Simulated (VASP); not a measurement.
Write the native input for VASP 6.6.1 that does the following.

```
Task                   : relaxation of cell and atoms
Functional             : PBE
Potentials or basis    : VASP PAW PBE potentials, release 64 (Sc_sv, Nb_sv, O)
Cutoff                 : 600 eV
k mesh                 : 4 × 4 × 2
Occupations            : gaussian, width 0.1 eV
Spin                   : no spin polarisation
Dipole correction      : no
Further INCAR settings : ALGO = Normal; EDIFF = 1e-06; IBRION = 2; EDIFFG = -0.04; NSW = 90; ISIF = 3
```

The structure of ScNb2O3 lies in POSCAR:

```
ScNb2O3
1.0
    3.1057568218     -2.5403449400      0.0000000000
    3.1057568218      2.5403449400      0.0000000000
   -0.7188042708      0.0000000000     10.1200521072
Sc Nb O
2 4 6
Direct
    0.5714766935      0.0213340314      0.0073695232
    0.0213340314      0.5714766935      0.5073695232
    0.8840058702      0.4208580151      0.7887695316
    0.4208580151      0.8840058702      0.2887695316
    0.4779230914      0.9826303545      0.6705467893
    0.9826303545      0.4779230914      0.1705467893
    0.3446309948      0.5083547600      0.7017010634
    0.5083547600      0.3446309948      0.2017010634
    0.7318773884      0.4976326304      0.9767697313
    0.9371557938      0.1223190562      0.6048092099
    0.1223190562      0.9371557938      0.1048092099
    0.4976326304      0.7318773884      0.4767697313
```

These files were run (other wordings do the same):

INCAR

```
SYSTEM = ScNb2O3
PREC = Accurate ; ENCUT = 600
EDIFF = 1E-6 ; ISMEAR = 0
SIGMA = 0.1 ; LREAL = .False.
LASPH = .True. ; NELM = 60
ALGO = Normal ; ISIF = 3
LWAVE = .False. ; LCHARG = .False.
GGA = PE ; IBRION = 2
NSW = 90 ; EDIFFG = -0.04
```

KPOINTS

```
regular mesh
0
Gamma
  4 4 2
  0 0 0
```

Potentials or basis: VASP PAW PBE potentials, release 64 (Sc_sv, Nb_sv, O).

Run with:

```sh
$ cat potpaw_PBE.64/Sc_sv/POTCAR potpaw_PBE.64/Nb_sv/POTCAR potpaw_PBE.64/O/POTCAR > POTCAR
$ mpirun -np 1 vasp_std > vasp.out
```

It gave:

```
Relaxed volume                        : 13.30 Å³/atom
Relaxed cell                          : a = 4.012 Å, b = 4.012 Å, c = 10.143 Å, α = 93.11°, β = 93.11°, γ = 78.55°
Space group after relaxing (to 0.1 Å) : Cc (No. 9)
Energy gained by relaxing             : 0.0 meV/atom
Ionic steps                           : 2
Pressure after relaxing               : 0.1 GPa
Largest force after relaxing          : 0.023 eV/Å
Band gap on the k mesh                : zero (bands 55 and 56 overlap by 0.45 eV)
```

Caveat: the k points lie up to 0.40 Å⁻¹ apart in the final cell.

Run time: 4.6 min on 1 thread of AMD EPYC 9R14 (Zen 4) (shared host), peak memory 0.33 GiB.
